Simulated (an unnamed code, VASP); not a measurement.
# Two plane-wave programs on Te2Mo

```xyz
3
Lattice="3.5050 0.0000 0.0000 -1.7525 3.0354 0.0000 0.0000 0.0000 32.0000" Properties=species:S:1:pos:R:3 pbc="T T T"
Mo    0.0000    0.0000   16.0000
Te    0.0000    2.0236   17.7695
Te    0.0000    2.0236   14.2305
```

Alike in both runs: task single point; functional PBE; dispersion D3(BJ); k mesh 9 × 9 × 1; occupations gaussian, width 0.02 eV; no spin polarisation.

|  | VASP | unnamed code |
| --- | --- | --- |
| version | VASP 6.6.1 | unnamed code |
| potentials or method | VASP PAW PBE potentials, release 64 (Mo_sv, Te), cutoff 400 eV | scalar-relativistic, plane waves, PAW |
| valence electrons in the cell | 26 | 46 |

|  | VASP | unnamed code | unnamed code less VASP |
| --- | --- | --- | --- |
| gap on the k mesh at the Fermi level (eV) | 1.13 | 1.13 | +0.002 |
| least direct gap on the mesh (eV) | 1.13 | 1.13 | +0.002 |
| rms of the force components (eV/Å) | 0.332 | 0.324 | -0.0087 |

Atom by atom the forces differ by 0.009 eV/Å (rms over components). VASP's potentials hold 26 valence electrons a cell and the unnamed code's 46, so a difference there can come from the potentials and not from the codes.

Neither program's run includes spin-orbit coupling.

Run times:

|  | VASP | unnamed code |
| --- | --- | --- |
| wall time | not given | 15 s |
| run on | 1 core | 1 thread |
| processor | Intel Xeon 6975P-C (Granite Rapids) | Arm Neoverse V2 |
| launch command | `mpirun -np 1 vasp_std > vasp.out` | `dft run input.yaml --threads 1 --pin off --max-ram 3072MiB --backend cpu --events-out ev --progress --plain --runs-dir out` |

Each time is that of a single run on a shared host, so it is rough. A run may also have computed things that aren't shown. The unnamed code was a development build. These times show the scale of the cost.
